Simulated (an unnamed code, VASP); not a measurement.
**One calculation of Ge, two programs**

```xyz
2
Lattice="2.9877 0.0000 0.0000 -1.4939 2.5874 0.0000 0.0000 0.0000 5.0068" Properties=species:S:1:pos:R:3 pbc="T T T"
Ge    0.0000    1.7250    1.2517
Ge    1.4939    0.8625    3.7551
```

Alike in both runs: functional PBE; k mesh 21 × 21 × 12; occupations gaussian, width 0.1 eV; no spin polarisation.

The unnamed code relaxed the structure, and its values are those at the end. VASP's run is a single point on that final structure, the one shown.

|  | VASP | unnamed code |
| --- | --- | --- |
| version | VASP 6.6.1 | unnamed code |
| potentials or method | VASP PAW PBE potentials, release 64 (Ge_d) | scalar-relativistic, plane waves, PAW |
| plane-wave cutoff (eV) | 520 | 420 |
| valence electrons in the cell | 28 | 28 |

|  | VASP | unnamed code | unnamed code less VASP |
| --- | --- | --- | --- |
| gap on the k mesh at the Fermi level (eV) | none | none | - |
| pressure (GPa) | 0.0 | 0.0 | -0.03 |

A gap of «none» marks a metal or a gap that the smearing closes.
